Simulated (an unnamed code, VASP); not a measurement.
# One calculation of Hf2Zr, two programs

File INCAR:

```
SYSTEM = Hf2Zr
ALGO     = Normal         ! electronic algorithm
EDIFF    = 1E-6           ! SCF threshold, eV
EDIFFG   = -0.04          ! ionic threshold
ENCUT    = 600            ! plane-wave cutoff, eV
GGA      = PE             ! functional
IBRION   = 2              ! ionic algorithm
ISIF     = 3              ! what is computed and relaxed
ISMEAR   = 0              ! smearing method
LASPH    = .True.         ! aspherical terms in the spheres
LCHARG   = .False.        ! write CHGCAR
LREAL    = .False.        ! projectors in reciprocal space
LWAVE    = .False.        ! write WAVECAR
NELM     = 80             ! most SCF steps
NSW      = 90             ! ionic steps
PREC     = Accurate       ! precision mode
SIGMA    = 0.1            ! smearing width, eV
```

KPOINTS

```
k-points
0
Gamma
  4 4 4
  0 0 0
```

The input POSCAR:

```
Hf2Zr
1.0
    0.0000000000      3.8225993531      3.8225993531
    3.8225993531      0.0000000000      3.8225993531
    3.8225993531      3.8225993531      0.0000000000
Zr Hf
2 4
Direct
    0.0000000000      0.0000000000      0.0000000000
    0.2500000000      0.2500000000      0.2500000000
    0.6250000000      0.6250000000      0.6250000000
    0.1250000000      0.6250000000      0.6250000000
    0.6250000000      0.6250000000      0.1250000000
    0.6250000000      0.1250000000      0.6250000000
```

Input for the unnamed code:

```yaml
crystal:
  lattice:
    - [0.0, 3.8225993531, 3.8225993531]
    - [3.8225993531, 0.0, 3.8225993531]
    - [3.8225993531, 3.8225993531, 0.0]
  atoms:
    - { symbol: Zr, position: [0.0, 0.0, 0.0] }
    - { symbol: Zr, position: [0.25, 0.25, 0.25] }
    - { symbol: Hf, position: [0.625, 0.625, 0.625] }
    - { symbol: Hf, position: [0.125, 0.625, 0.625] }
    - { symbol: Hf, position: [0.625, 0.625, 0.125] }
    - { symbol: Hf, position: [0.625, 0.125, 0.625] }
basis:
  ecutwfc: 420
kpoints:
  mp_grid: { grid: [4, 4, 4] }
hamiltonian:
  xc: pbe
scf:
  occupations: { method: gaussian, width: 0.1 }
  lower_state_search: "off"
output:
  forces: true
  stress: true
  eigenvalues: true
relax:
  adjacent_minimum: "off"
  f_tol: 0.04
  max_steps: 70
  cell: { stress_tol: 0.4 }
```

Alike in both runs: task relaxation of cell and atoms; functional PBE; k mesh 4 × 4 × 4; occupations gaussian, width 0.1 eV; no spin polarisation.

|  | VASP | unnamed code |
| --- | --- | --- |
| version | VASP 6.6.1 | unnamed code |
| potentials or method | VASP PAW PBE potentials, release 64 (Zr_sv, Hf_pv), cutoff 600 eV | scalar-relativistic, plane waves, PAW |
| valence electrons in the cell | 64 | 128 |

|  | VASP | unnamed code | unnamed code less VASP |
| --- | --- | --- | --- |
| gap on the k mesh at the Fermi level, each at its own relaxed structure (eV) | none | none | - |
| relaxed volume (Å³/atom) | 23.22 | 23.16 | -0.060 |
| relaxed length of the cell vector where the two differ most in proportion (Å) | 5.819 | 5.814 | -0.0050 |

A gap of «none» marks a metal or a gap that the smearing closes. VASP's potentials hold 64 valence electrons a cell and the unnamed code's 128, so a difference there can come from the potentials and not from the codes.

Neither program's run includes spin-orbit coupling. Noted on VASP's run: the volume moved by over 15 %.

Time and hardware:

- unnamed code: 27 s of wall time on 1 thread of an Intel Xeon Platinum 8488C (Sapphire Rapids), started by `dft run input.yaml --threads 1 --pin off --max-ram 2560MiB --backend cpu --events-out ev --progress --plain --runs-dir out`.

Each time is that of a single run on a host shared with other jobs, which can slow it. The unnamed code's time covers its whole relaxation, of 5 steps. The unnamed code was a development build. These times show the scale of the cost.
